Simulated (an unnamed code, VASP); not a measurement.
# SnO: VASP beside the unnamed code

```xyz
4
Lattice="3.7211 0.0000 0.0000 0.0000 3.7211 0.0000 0.0000 0.0000 4.7420" Properties=species:S:1:pos:R:3 pbc="T T T"
Sn    1.8605    0.0000    1.1946
Sn    0.0000    1.8605    3.5474
O     0.0000    0.0000    0.0000
O     1.8605    1.8605    0.0000
```

Change from the starting cell: volume scaled by 0.94, ions relaxed.

Alike in both runs: functional PBE; k mesh 12 × 12 × 10; occupations fermi-dirac, width 0.05 eV; no spin polarisation.

The unnamed code relaxed the structure, and its values are those at the end. VASP's run is a single point on that final structure, the one shown.

```csv
,VASP,unnamed code
version,VASP 6.6.1,unnamed code
potentials or method,"VASP PAW PBE potentials, release 64 (Sn_d, O)","plane-wave PAW, scalar-relativistic"
plane-wave cutoff (eV),520,420
valence electrons in the cell,40,40
```

VASP gave:

```
pressure (GPa)                     : 6.9
rms of the force components (eV/Å) : 0.036
```

Which values does the unnamed code return?

Pressure (GPa): 6.7; rms of the force components (eV/Å): 0.000.

The unnamed code's warnings: stress scf threshold loose.

How long it took:

- unnamed code: 30 s of wall time on 1 thread of an Intel Xeon 6975P-C (Granite Rapids), started by `dft run input.yaml --threads 1 --pin off --max-ram 3072MiB --backend cpu --events-out ev --progress --plain --runs-dir out`.

Each run was timed once on a shared host, so it is rough. The unnamed code's time covers its whole relaxation, of 5 steps. The unnamed code was a development build. These times show the scale of the cost.
